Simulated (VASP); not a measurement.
Crystal: GaSe4.

```
CELL_PARAMETERS angstrom
4.89612 0.00000 0.00000
0.00000 4.89612 0.00000
0.00000 0.00000 6.01857
ATOMIC_POSITIONS crystal
Ga 0.50000 0.50000 0.00000
Se 0.00000 0.50000 0.50000
Se 0.50000 0.00000 0.50000
Se 0.00000 0.00000 0.79847
Se 0.00000 0.00000 0.20153
```

The cell was generated, and may not be a known phase.

| Item | Value |
| --- | --- |
| Program | VASP 6.6.1 |
| Task | relaxation of cell and atoms |
| Functional | PBE |
| Potentials or basis | VASP PAW PBE potentials, release 64 (Ga_d, Se) |
| Cutoff | 500 eV |
| k mesh | 3 × 3 × 3 |
| Occupations | gaussian, width 0.2 eV |
| Spin | no spin polarisation |

At the start: pressure -3.9 GPa; volume 28.86 Å³/atom.

Question: How do energy, volume and symmetry change on relaxing?

Answer: Over 10 steps the energy falls by 64.6 meV/atom and the volume is 24.65 Å³/atom (-14.6 %); space group P4/mmm (No. 123, to 0.1 Å) before and after.

The path:
| step | energy change (eV) | largest force (eV/Å) | pressure (GPa) | volume (Å³) |
| --- | --- | --- | --- | --- |
| 1 | 0.0000 | 0.3688 | -3.90 | 144.28 |
| 2 | -0.2190 | 0.3445 | -0.52 | 130.11 |
| 3 | -0.2212 | 0.4392 | -0.08 | 128.80 |
| 4 | -0.2805 | 0.0938 | 0.10 | 125.87 |
| 5 | -0.3149 | 0.0138 | 0.50 | 122.15 |
| 6 | -0.3158 | 0.0499 | 0.73 | 121.05 |
| 7 | -0.3160 | 0.0394 | 0.67 | 121.34 |
| 8 | -0.3214 | 0.1084 | -0.25 | 123.69 |
| 9 | -0.3216 | 0.0966 | -0.11 | 123.30 |
| 10 | -0.3231 | 0.0759 | -0.05 | 123.23 |

Final structure:
```cif
data_structure
_symmetry_space_group_name_H-M 'P 1'
_symmetry_Int_Tables_number 1
_cell_length_a 4.5019
_cell_length_b 4.5019
_cell_length_c 6.0802
_cell_angle_alpha 90.000
_cell_angle_beta 90.000
_cell_angle_gamma 90.000
_cell_volume 123.23
loop_
_atom_site_label
_atom_site_type_symbol
_atom_site_fract_x
_atom_site_fract_y
_atom_site_fract_z
_atom_site_occupancy
Ga1 Ga 0.50000 0.50000 0.00000 1
Se1 Se 0.00000 0.50000 0.50000 1
Se2 Se 0.50000 0.00000 0.50000 1
Se3 Se 0.00000 0.00000 0.79535 1
Se4 Se 0.00000 0.00000 0.20465 1
```

Caveat: the k points lie up to 0.47 Å⁻¹ apart in the final cell, too coarse for converged energies and pressures of a metal; an odd number of electrons without spin polarisation forces a metal; a magnetic or distorted state may lie lower; the relaxation stopped at a loose force limit of 0.08 eV/Å, so its end isn't a converged minimum.

Time and hardware: the PBE cell relaxation behind this (5 atoms in its input) needed 2.8 min of wall time on one MPI rank of Intel Xeon 8481C. The command was `mpirun -np 1 vasp_std > vasp.out`. The host was shared, so the time is rough.
